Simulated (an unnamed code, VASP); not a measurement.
# PtS2: VASP beside the unnamed code

```
Pt S
1.0
     3.55264    0.00000    0.00000
    -1.77632    3.07668    0.00000
     0.00000    0.00000    5.12271
Pt S
1 2
Direct
  0.00000 0.00000 0.00000
  0.33333 0.66667 0.23926
  0.66667 0.33333 0.76074
```

Alike in both runs: task single point; functional HSE06; k mesh 6 × 6 × 2; occupations gaussian, width 0.001 eV; no spin polarisation.

|  | VASP | unnamed code |
| --- | --- | --- |
| version | VASP 6.6.1 | unnamed code |
| potentials or method | VASP PAW PBE potentials, release 64 (Pt, S) | plane waves |
| plane-wave cutoff (eV) | 520 | 420 |
| valence electrons in the cell | 22 | 30 |

VASP gave:

* gap on the k mesh at the Fermi level (eV): 1.42
* pressure (GPa): -1.4
* traceless stress, the component that is largest in VASP (GPa): 0.89
* rms of the force components (eV/Å): 0.188

Task: Estimate the unnamed code's values.

Result: gap on the k mesh at the Fermi level (eV): 1.45; pressure (GPa): -0.9; traceless stress, the component that is largest in VASP (GPa): 0.89; rms of the force components (eV/Å): 0.174.

Atom by atom the forces differ by 0.014 eV/Å (rms over components). VASP's potentials hold 22 valence electrons a cell and the unnamed code's 30, so a difference there can come from the potentials and not from the codes. The unnamed code's warnings: stress exchange threshold loose, stress scf threshold loose.

The k mesh is coarse, so the values compare programs but aren't converged. Spin-orbit coupling is off throughout.

Cost of the runs:

|  | VASP | unnamed code |
| --- | --- | --- |
| wall time | not given | 15 s |
| run on | 1 core | 4 threads |
| processor | Intel Xeon Platinum 8259CL (Skylake/Cascade Lake) | Arm Neoverse N1 |
| launch command | `mpirun -np 1 vasp_std > vasp.out` | `dft run input.yaml --threads 4 --pin off --max-ram 3686MiB --backend cpu --events-out ev --progress --plain --runs-dir out` |

Each time is that of a single run on a host shared with other jobs, which can slow it. A time includes anything else that the run computed. The unnamed code was a development build.
